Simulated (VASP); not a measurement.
# Cl: single point with PBEsol

The system is Cl.

```
Cl
1.0
     0.00000    2.21958    2.21958
     2.21958    0.00000    2.21958
     2.21958    2.21958    0.00000
Cl
2
Direct
  0.87500 0.87500 0.87500
  0.12500 0.12500 0.12500
```

```yaml
Program: VASP 6.6.1
Task: single point
Functional: PBEsol
Potentials_or_basis: VASP PAW PBE potentials, release 64 (Cl)
Cutoff: 500 eV
k_mesh: 14 × 14 × 14
Occupations: fermi-dirac, width 0.08 eV
Spin: no spin polarisation
Dipole_correction: no
Further_INCAR_settings: ALGO = Normal; EDIFF = 1e-06; NBANDS = 14
```

| Item | Value |
| --- | --- |
| Pressure | 162.2 GPa |
| Band gap on the k mesh | zero (bands 7 and 8 overlap by 8.07 eV) |

Levels at points of the mesh, in eV from the Fermi level:
```
           k point  band 3  band 4  band 5  band 6  band 7  band 8  band 9  band 10  band 11  band 12
(0.00, 0.00, 0.00)   -9.58   -9.58   -8.73   -4.42   -4.42   -4.42    5.84     6.12     6.12    11.66
(0.50, 0.00, 0.00)  -11.01  -11.01   -7.51   -2.47   -2.47    3.87    8.04     9.24     9.25     9.25
(0.50, 0.50, 0.00)  -12.77  -12.77   -5.79   -5.79    3.64    3.64    8.41     8.41    10.05    10.05
```

Run time: 20 s on 1 thread of Intel(R) Xeon(R) Processor (Emerald Rapids), on a shared host, peak memory 0.14 GiB.

Caveat: the cell stands under pressure; the PAW data sets were made with another functional, which shifts forces and pressure a little.
